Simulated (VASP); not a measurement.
Here is a VASP 6.6.1 calculation.

The input INCAR:

```
PREC = Accurate
ENCUT = 600
EDIFF = 1E-6
ISMEAR = 0
SIGMA = 0.2
LREAL = False
LASPH = True
NELM = 100
ALGO = Fast
ISIF = 3
LWAVE = False
LCHARG = False
GGA = PE
IBRION = 2
NSW = 36
EDIFFG = -0.08
```

The input KPOINTS:

```
Automatic mesh
0
Gamma
  3 3 3
```

POSCAR

```
Hf4Si
1.0
    6.1000000000      0.0000000000      0.0000000000
    0.0000000000      6.1000000000      0.0000000000
    0.0000000000      0.0000000000      5.4000000000
Hf Si
8 2
Direct
    0.6750000000      0.1750000000      0.7450000000
    0.8250000000      0.6750000000      0.7450000000
    0.3250000000      0.1750000000      0.2550000000
    0.6750000000      0.8250000000      0.2550000000
    0.1750000000      0.3250000000      0.7450000000
    0.8250000000      0.3250000000      0.2550000000
    0.1750000000      0.6750000000      0.2550000000
    0.3250000000      0.8250000000      0.7450000000
    0.5000000000      0.5000000000      0.0000000000
    0.0000000000      0.0000000000      0.0000000000
```

Potentials or basis: VASP PAW PBE potentials, release 64 (Hf_pv, Si).

Run with:

```console
$ cat potpaw_PBE.64/Hf_pv/POTCAR potpaw_PBE.64/Si/POTCAR > POTCAR
$ mpirun -np 1 vasp_std > vasp.out
```

Predict the relaxed cell.

a = 6.259 Å, b = 6.259 Å, c = 5.507 Å, α = 90.00°, β = 90.00°, γ = 90.00°.

Estimate the space group after relaxing (to 0.1 Å).

P4/nbm (No. 125).

Estimate the relaxed volume.

21.58 Å³/atom.

Estimate the band gap on the k mesh.

zero (bands 44 and 45 overlap by 0.34 eV).

Stress tensor (GPa, compression positive):
```
-0.09  0.00  0.00
 0.00 -0.09  0.00
 0.00  0.00 -0.01
```

Caveat: the k points lie up to 0.38 Å⁻¹ apart in the final cell; spin-orbit coupling is left out, which moves the levels of the heavy elements.

Timing: the PBE cell relaxation behind this (10 atoms in its input) took 32 min (wall time) on one MPI rank of Intel Xeon 8259CL. The host was shared with other jobs.
